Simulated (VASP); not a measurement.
# Ni in VASP: single point with PBE

Aim: the single point of Ni with PBE.

Everything below comes from runs of VASP 6.6.1. Logs are shortened: lines on timing, memory, paths and dates and some standing lists are left out, and cuts for length are marked.

## (1) The cell of the first run

The cell holds a slab with vacuum, 3 atoms: a = 2.490 Å, b = 2.490 Å, c = 17.066 Å, α = 90.00°, β = 90.00°, γ = 120.00°.

## (2) Single point, PBE, collinear spin, ferromagnetic start

Contents of INCAR:

```
SYSTEM = Ni
PREC     = Accurate       ! precision mode
ENCUT    = 520            ! plane-wave cutoff, eV
EDIFF    = 1E-6           ! SCF threshold, eV
ISMEAR   = -1             ! smearing method
SIGMA    = 0.03           ! smearing width, eV
LREAL    = .FALSE.        ! projectors in reciprocal space
LASPH    = .TRUE.         ! aspherical terms in the spheres
NELM     = 200            ! most SCF steps
ALGO     = Normal         ! electronic algorithm
ISIF     = 2              ! what is computed and relaxed
LWAVE    = .FALSE.        ! write WAVECAR
LCHARG   = .FALSE.        ! write CHGCAR
ISPIN    = 2              ! spin polarisation
MAGMOM   = 0.8 0.8 0.8    ! initial moments
LORBIT   = 11             ! projections on sites
LMAXMIX  = 4              ! l up to which the mixer works
GGA      = PE             ! functional
NBANDS   = 26             ! bands
GGA_COMPAT= .FALSE.      
NELMDL   = -8
```

Contents of KPOINTS:

```
Automatic mesh
0
G
  5 5 1
  0 0 0
```

Contents of POSCAR:

```
Ni
1.0
    2.4900000000      0.0000000000      0.0000000000
   -1.2450000000      2.1564030000      0.0000000000
    0.0000000000      0.0000000000     17.0661530000
Ni
3
Direct
    0.9964630000      0.9965560000      0.3835260000
    0.3264520000      0.6662370000      0.4968260000
    0.6699700000      0.3339420000      0.6210350000
```

Potentials or basis: VASP PAW PBE potentials, release 64 (Ni).

Command:

```bash
cat potpaw_PBE.64/Ni/POTCAR > POTCAR
mpirun -np 1 vasp_std > vasp.out
```

OUTCAR:

```text
SYSTEM = Ni
   PREC = Accurate
   ENCUT = 520
   EDIFF = 1E-6
   ISMEAR = -1
   LREAL = .FALSE.
   LASPH = .TRUE.
   NELM = 200
   ISIF = 2
   ISPIN = 2
   LORBIT = 11
   GGA = PE
   NELMDL = -8

 ion  position               nearest neighbor table
   1  0.996  0.997  0.384-   2 2.40   2 2.41   2 2.41
   2  0.326  0.666  0.497-   1 2.40   1 2.41   1 2.41   3 2.55   3 2.56   3 2.57
   3  0.670  0.334  0.621-   2 2.55   2 2.56   2 2.57

  LATTYP: Found a hexagonal cell.
 ALAT       =     2.4900000000
 C/A-ratio  =     6.8538767068

  Lattice vectors:

 A1 = (   2.4900000000,   0.0000000000,   0.0000000000)
 A2 = (  -1.2450000000,   2.1564030000,   0.0000000000)
 A3 = (   0.0000000000,   0.0000000000,  17.0661530000)

Analysis of symmetry for initial positions (statically):
=====================================================================
 Subroutine PRICEL returns:
 Original cell was already a primitive cell.

 Routine SETGRP: Setting up the symmetry group for a
 hexagonal supercell.

 Subroutine GETGRP returns: Found  1 space group operations
 (whereof  1 operations were pure point group operations)
 out of a pool of 24 trial point group operations.

The static configuration has the point symmetry C_1 .

Analysis of symmetry for dynamics (positions and initial velocities):
=====================================================================
 Subroutine PRICEL returns:
 Original cell was already a primitive cell.

 Routine SETGRP: Setting up the symmetry group for a
 hexagonal supercell.

 Subroutine GETGRP returns: Found  1 space group operations
 (whereof  1 operations were pure point group operations)
 out of a pool of 24 trial point group operations.

The dynamic configuration has the point symmetry C_1 .

Analysis of structural, dynamic, and magnetic symmetry:
=====================================================================
 Subroutine PRICEL returns:
 Original cell was already a primitive cell.

 Routine SETGRP: Setting up the symmetry group for a
 hexagonal supercell.

 Subroutine GETGRP returns: Found  1 space group operations
 (whereof  1 operations were pure point group operations)
 out of a pool of 24 trial point group operations.

The overall configuration has the point symmetry C_1 .

 Subroutine INISYM returns: Found  1 space group operations
 (whereof  1 operations are pure point group operations),
 and found     1 'primitive' translations

----------------------------------------------------------------------------------------

                                     Primitive cell

  volume of cell :      91.6357

  direct lattice vectors                    reciprocal lattice vectors
     2.490000000  0.000000000  0.000000000     0.401606426  0.231867605  0.000000000
    -1.245000000  2.156403000  0.000000000     0.000000000  0.463735211  0.000000000
     0.000000000  0.000000000 17.066153000     0.000000000  0.000000000  0.058595514

  length of vectors
     2.490000000  2.489999779 17.066153000     0.463735170  0.463735211  0.058595514

  position of ions in fractional coordinates (direct lattice)
     0.996463000  0.996556000  0.383526000
     0.326452000  0.666237000  0.496826000
     0.669970000  0.333942000  0.621035000

  ion indices of the primitive-cell ions
   primitive index   ion index
                 1           1
                 2           2
                 3           3

----------------------------------------------------------------------------------------

 KPOINTS: Automatic mesh

Automatic generation of k-mesh.
 Grid dimensions read from file:
 generate k-points for:    5    5    1

 Generating k-lattice:

  Cartesian coordinates                     Fractional coordinates (reciprocal lattice)
     0.080321285  0.046373521  0.000000000     0.200000000 -0.000000000  0.000000000
     0.000000000  0.092747042  0.000000000     0.000000000  0.200000000  0.000000000
     0.000000000  0.000000000  0.058595514     0.000000000  0.000000000  1.000000000

  Length of vectors
     0.092747034  0.092747042  0.058595514

  Shift w.r.t. Gamma in fractional coordinates (k-lattice)
     0.000000000  0.000000000  0.000000000

 Subroutine IBZKPT returns following result:
 ===========================================

 Found     13 irreducible k-points:

 Following reciprocal coordinates:
            Coordinates               Weight
  0.000000  0.000000  0.000000      1.000000
  0.200000 -0.000000  0.000000      2.000000
  0.000000  0.200000  0.000000      2.000000
 -0.200000  0.200000  0.000000      2.000000
  0.400000 -0.000000  0.000000      2.000000
  0.000000  0.400000  0.000000      2.000000
 -0.400000  0.400000  0.000000      2.000000
  0.200000  0.200000  0.000000      2.000000
 -0.200000  0.400000  0.000000      2.000000
 -0.400000  0.200000  0.000000      2.000000
  0.400000  0.200000  0.000000      2.000000
 -0.200000 -0.400000  0.000000      2.000000
  0.400000  0.400000  0.000000      2.000000
   k-points           NKPTS =     13   k-points in BZ     NKDIM =     13   number of bands    NBANDS=     26
   number of dos      NEDOS =    301   number of ions     NIONS =      3
   total plane-waves  NPLWV =  51200
   dimension x,y,z NGX =    20 NGY =   20 NGZ =  128
   dimension x,y,z NGXF=    40 NGYF=   40 NGZF=  256
   ions per type =               3
   NGX,Y,Z   is equivalent  to a cutoff of  13.35, 13.35, 12.47 a.u.
   NGXF,Y,Z  is equivalent  to a cutoff of  26.71, 26.71, 24.94 a.u.
 SYSTEM =  Ni
   PREC   = accura    normal or accurate (medium, high low for compatibility)
   ISTART =      0    job   : 0-new  1-cont  2-samecut
   ICHARG =      2    charge: 1-file 2-atom 10-const
   ISPIN  =      2    spin polarized calculation?
   LNONCOLLINEAR =      F non collinear calculations
   LSORBIT =      F    spin-orbit coupling
   LASPH  =      T    aspherical Exc in radial PAW
   ENCUT  =  520.0 eV  38.22 Ry    6.18 a.u.   4.63  4.63 31.73*2*pi/ulx,y,z
   NELM   =    200;   NELMIN=  2; NELMDL= -8     # of ELM steps
   EDIFF  = 0.1E-05   stopping-criterion for ELM
   LREAL  =      F    real-space projection
   EDIFFG = 0.1E-04   stopping-criterion for IOM
   NSW    =      0    number of steps for IOM
   IBRION =     -1    ionic relax: 0-MD 1-quasi-New 2-CG
   NFREE  =      0    steps in history (QN), initial steepest desc. (CG)
   ISIF   =      2    stress and relaxation
   ISYM   =      2    0-nonsym 1-usesym 2-fastsym
   POTIM  = 0.5000    time-step for ionic-motion
   TEBEG  =    0.0;   TEEND  =   0.0 temperature during run
   PSTRESS=    0.0 pullay stress
   NELECT =      30.0000    total number of electrons
   NUPDOWN=      -1.0000    fix difference up-down
   EMIN   =  10.00;   EMAX   =-10.00  energy-range for DOS
   EFERMI =   0.00;   METHOD = LEGACY
   ISMEAR =    -1;   SIGMA  =   0.03  broadening in eV -4-tet -1-fermi 0-gaus
   EFERMI_NEDOS =   21; number of points for ismear=-14 and -15
   IALGO  =     38    algorithm
   IMIX   =      4    mixing-type and parameters
     AMIX     =   0.40;   BMIX     =  1.00
     AMIX_MAG =   1.60;   BMIX_MAG =  1.00
  volume/ion in A,a.u.               =      30.55       206.13
  Fermi-wavevector in a.u.,A,eV,Ry     =   1.128306  2.132189 17.321233  1.273075
  Thomas-Fermi vector in A             =   2.264996
   LORBIT       =     11    0 simple, 1 ext, 2 COOP (PROOUT), +10 PAW based schemes
   GGA     = PE    functional components
   LHFCALC =     F    Hartree Fock is set to
   AEXX    =    0.0000 exact exchange contribution
   IVDW    =     0    specifies the selected vdW correction
   LEPSILON=     F    determine dielectric tensor
   LRPA    =     F    only Hartree local field effects (RPA)
 spin polarized calculation
  energy-cutoff  :      520.00
  volume of cell :       91.64
 maximum number of plane-waves:      2488
   NGX =  9   NGY =  9   NGZ = 63

 number of electron      29.9999990 magnetization       2.1601275

 Free energy of the ion-electron system (eV)
  ---------------------------------------------------
  ext. energy  EPLUGINS =         0.00000000
  ---------------------------------------------------
  free energy    TOTEN  =       -14.95015111 eV

  energy without entropy =      -14.93012437  energy(sigma->0) =      -14.94013774

 E-fermi :   0.3406     XC(G=0):  -5.8076

 val. band max:        0.3225570590   @ k =  -0.2000  -0.4000   0.0000
 cond. band min:       0.3984687595   @ k =  -0.4000   0.4000   0.0000
 fundamental gap:      0.0759117005
 Fermi energy:         0.3406452701

 spin component 1

 k-point     1 :       0.0000    0.0000    0.0000
  band No.  band energies     occupation
      1      -7.9730      1.00000
      2      -5.9537      1.00000
      3      -4.6477      1.00000
      4      -2.2391      1.00000
      5      -2.1926      1.00000
      6      -2.1895      1.00000
[... 18 lines left out ...]
     25      13.1183      0.00000
     26      13.7941      0.00000
[... 324 lines left out ...]
      3      -3.4165      1.00000
      4      -3.0464      1.00000
      5      -2.6700      1.00000
      6      -2.4703      1.00000
[... 18 lines left out ...]
     25      12.2375      0.00000
     26      13.5610      0.00000
 Fermi energy:         0.3406452701

 spin component 2

 k-point     1 :       0.0000    0.0000    0.0000
  band No.  band energies     occupation
      1      -7.9781      1.00000
      2      -5.9629      1.00000
      3      -4.2886      1.00000
      4      -1.5018      1.00000
      5      -1.3633      1.00000
      6      -1.3627      1.00000
[... 18 lines left out ...]
     25      13.1008      0.00000
     26      13.7700      0.00000
[... 325 lines left out ...]
      4      -2.5407      1.00000
      5      -2.0969      1.00000
      6      -1.7395      1.00000
[... 18 lines left out ...]
     25      12.3127      0.00000
     26      13.5010      0.00000

------------------------ aborting loop because EDIFF is reached ----------------------------------------

  FORCE on cell =-STRESS in cart. coord.  units (eV):
  Direction    XX          YY          ZZ          XY          YZ          ZX
  --------------------------------------------------------------------------------------
  -------------------------------------------------------------------------------------
  Total       -1.0166066     -1.0339288     -0.7619366     -0.0092295     -0.0203584      0.0031886
  in kB      -17.7745492    -18.0774135    -13.3218494     -0.1613700     -0.3559509      0.0557494
  external PRESSURE =     -16.3912707 kB  Pullay stress =       0.0000000 kB

 VOLUME and BASIS-vectors are now :
 -----------------------------------------------------------------------------
  energy-cutoff  :      520.00
  volume of cell :       91.64
      direct lattice vectors                 reciprocal lattice vectors
     2.490000000  0.000000000  0.000000000     0.401606426  0.231867605  0.000000000
    -1.245000000  2.156403000  0.000000000     0.000000000  0.463735211  0.000000000
     0.000000000  0.000000000 17.066153000     0.000000000  0.000000000  0.058595514

 POSITION                                       TOTAL-FORCE (eV/Angst)
 -----------------------------------------------------------------------------------
      1.24048      2.14898      6.54531        -0.018864      0.009533     -0.253292
     -0.01660      1.43668      8.47891         0.034461     -0.007953      0.843968
      1.25247      0.72011     10.59868        -0.015596     -0.001581     -0.590675
 -----------------------------------------------------------------------------------
    total drift:                                0.000386      0.000785      0.001160

  FREE ENERGIE OF THE ION-ELECTRON SYSTEM (eV)
  ---------------------------------------------------
  free  energy   TOTEN  =       -14.9501511117 eV

  energy  without entropy=      -14.9301243679  energy(sigma->0) =      -14.94013774

 total charge

# of ion       s       p       d       tot
------------------------------------------
    1        0.495   0.405   8.318   9.217
    2        0.497   0.500   8.303   9.301
    3        0.471   0.363   8.306   9.140
--------------------------------------------------
tot          1.463   1.267  24.927  27.658

 magnetization (x)

# of ion       s       p       d       tot
------------------------------------------
    1       -0.009  -0.024   0.774   0.741
    2       -0.001  -0.014   0.801   0.786
    3       -0.012  -0.029   0.739   0.697
--------------------------------------------------
tot         -0.022  -0.067   2.314   2.225
```

Wall time 3.9 min (1 thread of Intel Xeon 8481C, shared host); peak memory 0.26 GiB.

Results:

* Free energy: -14.9502 eV
* Largest force: 0.845 eV/Å
* Net moment: 2.16 μB per cell
* Site moments: Ni +0.74, +0.79, +0.70 μB
* Valence electrons inside the program's atomic spheres: Ni 9.22, 9.30, 9.14

Forces on the atoms (eV/Å):
```
Ni  -0.019  0.010 -0.253
Ni   0.034 -0.008  0.844
Ni  -0.016 -0.002 -0.591
```

Caveat: the k points lie up to 0.58 Å⁻¹ apart; there is no dipole correction, which matters where the two faces differ.
